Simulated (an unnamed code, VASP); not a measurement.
## One calculation of BAs, two programs

```
CELL_PARAMETERS angstrom
4.43060 0.00000 0.00000
0.00000 4.43060 0.00000
0.00000 0.00000 13.60904
ATOMIC_POSITIONS crystal
B 0.35308 0.88001 0.94773
B 0.38001 0.14692 0.19773
B 0.14692 0.38001 0.80227
B 0.88001 0.35308 0.05227
B 0.64692 0.11999 0.44773
B 0.61999 0.85308 0.69773
B 0.85308 0.61999 0.30227
B 0.11999 0.64692 0.55227
As 0.03533 0.57148 0.93368
As 0.07148 0.46467 0.18368
As 0.46467 0.07148 0.81632
As 0.57148 0.03533 0.06632
As 0.96467 0.42852 0.43368
As 0.92852 0.53533 0.68368
As 0.53533 0.92852 0.31632
As 0.42852 0.96467 0.56632
```

Alike in both runs: functional PBE; k mesh 8 × 8 × 4; occupations gaussian, width 0.1 eV; no spin polarisation.

The unnamed code relaxed the structure, and its values are those at the end. VASP's run is a single point on that final structure, the one shown.

|  | VASP | unnamed code |
| --- | --- | --- |
| version | VASP 6.6.1 | unnamed code |
| potentials or method | VASP PAW PBE potentials, release 64 (B, As) | scalar-relativistic, plane waves, PAW |
| plane-wave cutoff (eV) | 520 | 420 |
| valence electrons in the cell | 64 | 144 |

VASP gave:

```
gap on the k mesh at the Fermi level (eV) : none
pressure (GPa)                            : 0.5
rms of the force components (eV/Å)        : 0.014
```

Task: What did the unnamed code give for the same quantities?

Result: gap on the k mesh at the Fermi level (eV): none; pressure (GPa): 0.0; rms of the force components (eV/Å): 0.002.

A gap of «none» marks a metal or a gap that the smearing closes. The functional is the same, so the differences come from potentials, cutoffs and numerics. VASP's potentials hold 64 valence electrons a cell and the unnamed code's 144, so a difference there can come from the potentials and not from the codes.

How long it took:

|  | unnamed code | VASP |
| --- | --- | --- |
| wall time | 11 min | not given |
| run on | 1 thread | 1 core |
| processor | Arm Neoverse V1 | AMD EPYC 7R13 (Zen 3) |
| launch command | `dft run input.yaml --threads 1 --pin off --max-ram 2560MiB --backend cpu --events-out ev --progress --plain --runs-dir out` | `mpirun -np 1 vasp_std > vasp.out` |

Each time is that of a single run on a host shared with other jobs, which can slow it. The unnamed code's time covers its whole relaxation, of 5 steps. The unnamed code was a development build.
